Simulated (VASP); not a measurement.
Wanted: the native input for a VASP 6.6.1 run.

```
Task                   : single point
Functional             : LDA
Potentials or basis    : VASP PAW LDA potentials, release 64 (Zn)
Cutoff                 : 500 eV
k mesh                 : 18 × 18 × 10
Occupations            : fermi-dirac, width 0.08 eV
Spin                   : no spin polarisation
Dipole correction      : no
Further INCAR settings : ALGO = Normal; EDIFF = 1e-06; NBANDS = 19
```

The structure of Zn lies in POSCAR:

```
Zn
1.0
    2.4556877756      0.0000000000      0.0000000000
   -1.2278438878      2.1266879975      0.0000000000
    0.0000000000      0.0000000000      4.0409174290
Zn
2
Direct
    0.3333333333      0.6666666667      0.2500000000
    0.6666666667      0.3333333333      0.7500000000
```

The input as run:

INCAR

```
  PREC = Accurate
  ENCUT = 500
  EDIFF = 1E-6
  ISMEAR = -1
  SIGMA = 0.08
  LREAL = F
  LASPH = T
  NELM = 120
  ALGO = Normal
  ISIF = 2
  LWAVE = F
  LCHARG = F
  NBANDS = 19
  GGA_COMPAT = F
```

KPOINTS

```
regular mesh
0
Gamma
  18 18 10
```

Potentials or basis: VASP PAW LDA potentials, release 64 (Zn).

Launch:

```console
$ cat potpaw_LDA.64/Zn/POTCAR > POTCAR
$ mpirun -np 1 vasp_std > vasp.out
```

It gave:

The pressure is 46.7 GPa and the band gap on the k mesh is zero (bands 12 and 13 overlap by 2.80 eV).

Caveat: the cell stands under pressure.

Run time: 48 s on 1 thread of Intel Xeon 8481C, with other jobs on the host, peak memory 0.18 GiB.
